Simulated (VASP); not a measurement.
# Ag (Im-3m) in VASP: notebook, part 2 of 2

VASP 6.6.1.

### 3 Band structure, revPBE

The input, INCAR:

```
GGA = RE ; ISMEAR = 1
SIGMA = 0.05 ; LWAVE = False
LCHARG = False ; NBANDS = 16
PREC = Accurate ; LASPH = True
LREAL = False ; ALGO = Normal
EDIFF = 1E-7 ; NELM = 120
GGA_COMPAT = False ; ENCUT = 500
LMAXMIX = 4
```

The input, KPOINTS:

```
Automatic mesh
0
Gamma
  26 26 26
  0 0 0
```

The input, KPOINTS_OPT:

```
path GHNGPH,PN
12
line-mode
reciprocal
 0.0000000000  0.0000000000  0.0000000000  G
 0.5000000000 -0.5000000000  0.5000000000  H

 0.5000000000 -0.5000000000  0.5000000000  H
 0.0000000000  0.0000000000  0.5000000000  N

 0.0000000000  0.0000000000  0.5000000000  N
 0.0000000000  0.0000000000  0.0000000000  G

 0.0000000000  0.0000000000  0.0000000000  G
 0.2500000000  0.2500000000  0.2500000000  P

 0.2500000000  0.2500000000  0.2500000000  P
 0.5000000000 -0.5000000000  0.5000000000  H

 0.2500000000  0.2500000000  0.2500000000  P
 0.0000000000  0.0000000000  0.5000000000  N
```

The input, POSCAR:

```
Ag
1.0
   -1.6556540000      1.6556540000      1.6556540000
    1.6556540000     -1.6556540000      1.6556540000
    1.6556540000      1.6556540000     -1.6556540000
Ag
1
Direct
    0.0000000000      0.0000000000      0.0000000000
```

Potentials or basis: VASP PAW PBE potentials, release 64 (Ag).

Launch:

```sh
$ cat potpaw_PBE.64/Ag/POTCAR > POTCAR
$ mpirun -np 1 vasp_std > vasp.out
```

OUTCAR:

```text
GGA = RE
   ISMEAR = 1
   PREC = Accurate
   LASPH = True
   LREAL = False
   EDIFF = 1E-7
   NELM = 120
   ENCUT = 500

 ion  position               nearest neighbor table
   1  0.000  0.000  0.000-

  LATTYP: Found a body centered cubic cell.
 ALAT       =     3.3113080000

  Lattice vectors:

 A1 = (  -1.6556540000,   1.6556540000,   1.6556540000)
 A2 = (   1.6556540000,  -1.6556540000,   1.6556540000)
 A3 = (   1.6556540000,   1.6556540000,  -1.6556540000)

Analysis of symmetry for initial positions (statically):
=====================================================================
 Subroutine PRICEL returns:
 Original cell was already a primitive cell.

 Routine SETGRP: Setting up the symmetry group for a
 body centered cubic supercell.

 Subroutine GETGRP returns: Found 48 space group operations
 (whereof 48 operations were pure point group operations)
 out of a pool of 48 trial point group operations.

The static configuration has the point symmetry O_h .

Analysis of symmetry for dynamics (positions and initial velocities):
=====================================================================
 Subroutine PRICEL returns:
 Original cell was already a primitive cell.

 Routine SETGRP: Setting up the symmetry group for a
 body centered cubic supercell.

 Subroutine GETGRP returns: Found 48 space group operations
 (whereof 48 operations were pure point group operations)
 out of a pool of 48 trial point group operations.

The dynamic configuration has the point symmetry O_h .

 Subroutine INISYM returns: Found 48 space group operations
 (whereof 48 operations are pure point group operations),
 and found     1 'primitive' translations

----------------------------------------------------------------------------------------

                                     Primitive cell

  volume of cell :      18.1538

  direct lattice vectors                    reciprocal lattice vectors
    -1.655654000  1.655654000  1.655654000     0.000000000  0.301995465  0.301995465
     1.655654000 -1.655654000  1.655654000     0.301995465  0.000000000  0.301995465
     1.655654000  1.655654000 -1.655654000     0.301995465  0.301995465  0.000000000

  length of vectors
     2.867676848  2.867676848  2.867676848     0.427086083  0.427086083  0.427086083

  position of ions in fractional coordinates (direct lattice)
     0.000000000  0.000000000  0.000000000

  ion indices of the primitive-cell ions
   primitive index   ion index
                 1           1

----------------------------------------------------------------------------------------

 KPOINTS: Automatic mesh

Automatic generation of k-mesh.
 Grid dimensions read from file:
 generate k-points for:   26   26   26

 Generating k-lattice:

  Cartesian coordinates                     Fractional coordinates (reciprocal lattice)
     0.000000000  0.011615210  0.011615210     0.038461538  0.000000000  0.000000000
     0.011615210  0.000000000  0.011615210     0.000000000  0.038461538  0.000000000
     0.011615210  0.011615210  0.000000000     0.000000000  0.000000000  0.038461538

  Length of vectors
     0.016426388  0.016426388  0.016426388

  Shift w.r.t. Gamma in fractional coordinates (k-lattice)
     0.000000000  0.000000000  0.000000000

 Subroutine IBZKPT returns following result:
 ===========================================

 Found    511 irreducible k-points:

 Following reciprocal coordinates:
            Coordinates               Weight
  0.000000  0.000000  0.000000      1.000000
  0.038462  0.000000  0.000000     12.000000
  0.076923  0.000000  0.000000     12.000000
  0.115385  0.000000  0.000000     12.000000
  0.153846  0.000000  0.000000     12.000000
  0.192308  0.000000  0.000000     12.000000
[... 16 lines left out ...]
  0.346154  0.038462  0.000000     48.000000
  0.384615  0.038462 -0.000000     48.000000
 [... further k-points ...]
   k-points           NKPTS =    511   k-points in BZ     NKDIM =    511   number of bands    NBANDS=     16
   number of dos      NEDOS =    301   number of ions     NIONS =      1
   total plane-waves  NPLWV =  13824
   dimension x,y,z NGX =    24 NGY =   24 NGZ =   24
   dimension x,y,z NGXF=    48 NGYF=   48 NGZF=   48
   ions per type =               1
   NGX,Y,Z   is equivalent  to a cutoff of  13.91, 13.91, 13.91 a.u.
   NGXF,Y,Z  is equivalent  to a cutoff of  27.83, 27.83, 27.83 a.u.
 SYSTEM =  unknown system
   PREC   = accura    normal or accurate (medium, high low for compatibility)
   ISTART =      0    job   : 0-new  1-cont  2-samecut
   ICHARG =      2    charge: 1-file 2-atom 10-const
   ISPIN  =      1    spin polarized calculation?
   LNONCOLLINEAR =      F non collinear calculations
   LSORBIT =      F    spin-orbit coupling
   LASPH  =      T    aspherical Exc in radial PAW
   ENCUT  =  500.0 eV  36.75 Ry    6.06 a.u.   5.23  5.23  5.23*2*pi/ulx,y,z
   NELM   =    120;   NELMIN=  2; NELMDL= -5     # of ELM steps
   EDIFF  = 0.1E-06   stopping-criterion for ELM
   LREAL  =      F    real-space projection
   EDIFFG = 0.1E-05   stopping-criterion for IOM
   NSW    =      0    number of steps for IOM
   IBRION =     -1    ionic relax: 0-MD 1-quasi-New 2-CG
   NFREE  =      0    steps in history (QN), initial steepest desc. (CG)
   ISIF   =      2    stress and relaxation
   ISYM   =      2    0-nonsym 1-usesym 2-fastsym
   POTIM  = 0.5000    time-step for ionic-motion
   TEBEG  =    0.0;   TEEND  =   0.0 temperature during run

   SCALEE = 1.0000    scale energy and forces
   PSTRESS=    0.0 pullay stress
   NELECT =      11.0000    total number of electrons
   NUPDOWN=      -1.0000    fix difference up-down
   EMIN   =  10.00;   EMAX   =-10.00  energy-range for DOS
   EFERMI =   0.00;   METHOD = LEGACY
   ISMEAR =     1;   SIGMA  =   0.05  broadening in eV -4-tet -1-fermi 0-gaus
   EFERMI_NEDOS =   21; number of points for ismear=-14 and -15
   IALGO  =     38    algorithm
   IMIX   =      4    mixing-type and parameters
     AMIX     =   0.40;   BMIX     =  1.00
     AMIX_MAG =   1.60;   BMIX_MAG =  1.00
  volume/ion in A,a.u.               =      18.15       122.51
  Fermi-wavevector in a.u.,A,eV,Ry     =   1.385318  2.617871 26.111022  1.919106
  Thomas-Fermi vector in A             =   2.509739
   LORBIT       =      0    0 simple, 1 ext, 2 COOP (PROOUT), +10 PAW based schemes
   GGA     = RE    functional components
   LHFCALC =     F    Hartree Fock is set to
   AEXX    =    0.0000 exact exchange contribution
   IVDW    =     0    specifies the selected vdW correction
   LEPSILON=     F    determine dielectric tensor
   LRPA    =     F    only Hartree local field effects (RPA)

   CSHIFT  =0.1000    complex shift for real part using Kramers Kronig

   OMEGAMAX=  -1.0    maximum frequency
 non-spin polarized calculation
 Methfessel and Paxton  Order N= 1 SIGMA  =   0.05
  energy-cutoff  :      500.00
  volume of cell :       18.15
 maximum number of plane-waves:       478
 NGX is ok and might be reduce to    24

 number of electron      11.0000001 magnetization

 Free energy of the ion-electron system (eV)
  ---------------------------------------------------
  ext. energy  EPLUGINS =         0.00000000
  ---------------------------------------------------
  free energy    TOTEN  =        -2.26373248 eV

  energy without entropy =       -2.26363389  energy(sigma->0) =       -2.26369962

 E-fermi :   7.7250     XC(G=0): -11.7374

 val. band max:        7.7234305654   @ k =   0.3077   0.1538   0.0385
 cond. band min:       7.7307916970   @ k =   0.2692   0.1923   0.0385
 fundamental gap:      0.0073611317
 Fermi energy:         7.7249512652

 k-point     1 :       0.0000    0.0000    0.0000
  band No.  band energies     occupation
      1       0.4081      2.00000
      2       2.9900      2.00000
      3       2.9900      2.00000
      4       2.9900      2.00000
      5       4.1865      2.00000
      6       4.1865      2.00000
[... 8 lines left out ...]
     15      34.4638      0.00000
     16      34.4638      0.00000
[... 419 lines left out ...]
 k-point    24 :       0.3846    0.0385   -0.0000
  band No.  band energies     occupation
      1       1.7632      2.00000
      2       2.3558      2.00000
      3       4.0907      2.00000
      4       4.2585      2.00000
      5       4.7950      2.00000
      6       6.3977      2.00000
[... 8 lines left out ...]
     15      40.7702      0.00000
     16      42.1258      0.00000

 [... further k-points ...]

------------------------ aborting loop because EDIFF is reached ----------------------------------------

  FORCE on cell =-STRESS in cart. coord.  units (eV):
  Direction    XX          YY          ZZ          XY          YZ          ZX
  --------------------------------------------------------------------------------------
  -------------------------------------------------------------------------------------
  Total        0.2281845      0.2281845      0.2281845      0.0000000      0.0000000      0.0000000
  in kB       20.1385385     20.1385385     20.1385385      0.0000000      0.0000000      0.0000000
  external PRESSURE =      20.1385385 kB  Pullay stress =       0.0000000 kB

 VOLUME and BASIS-vectors are now :
 -----------------------------------------------------------------------------
  energy-cutoff  :      500.00
  volume of cell :       18.15
      direct lattice vectors                 reciprocal lattice vectors
    -1.655654000  1.655654000  1.655654000     0.000000000  0.301995465  0.301995465
     1.655654000 -1.655654000  1.655654000     0.301995465  0.000000000  0.301995465
     1.655654000  1.655654000 -1.655654000     0.301995465  0.301995465  0.000000000

 POSITION                                       TOTAL-FORCE (eV/Angst)
 -----------------------------------------------------------------------------------
      0.00000      0.00000      0.00000         0.000000     -0.000000     -0.000000
 -----------------------------------------------------------------------------------
    total drift:                               -0.000000      0.000000     -0.000000

  FREE ENERGIE OF THE ION-ELECTRON SYSTEM (eV)
  ---------------------------------------------------
  free  energy   TOTEN  =        -2.2637324785 eV

  energy  without entropy=       -2.2636338890  energy(sigma->0) =       -2.26369962
```

It took 96 s on 1 thread of Intel Xeon Platinum 8488C (Sapphire Rapids), shared host; peak memory 0.3 GiB.

Results:

```
Free energy             : -2.2637 eV
Pressure                : 2.0 GPa
Band gap along the path : zero within the smearing
```

Levels at the corners of the path, in eV from the Fermi level:
```tsv
point	band 2	band 3	band 4	band 5	band 6	band 7	band 8	band 9
Γ	-4.73	-4.73	-4.73	-3.54	-3.54	17.72	17.72	17.72
H	-6.02	-2.85	-2.85	-2.85	6.74	6.74	6.74	12.01
H	-6.02	-2.85	-2.85	-2.85	6.74	6.74	6.74	12.01
N	-5.43	-3.59	-3.43	-2.64	0.07	3.80	13.10	13.97
N	-5.43	-3.59	-3.43	-2.64	0.07	3.80	13.10	13.97
Γ	-4.73	-4.73	-4.73	-3.54	-3.54	17.72	17.72	17.72
Γ	-4.73	-4.73	-4.73	-3.54	-3.54	17.72	17.72	17.72
P	-4.99	-4.99	-3.41	-3.41	5.41	6.13	6.13	6.13
P	-4.99	-4.99	-3.41	-3.41	5.41	6.13	6.13	6.13
H	-6.02	-2.85	-2.85	-2.85	6.74	6.74	6.74	12.01
P	-4.99	-4.99	-3.41	-3.41	5.41	6.13	6.13	6.13
N	-5.43	-3.59	-3.43	-2.64	0.07	3.80	13.10	13.97
```

Caveat: the PAW data sets were made with another functional, which shifts forces and pressure a little.
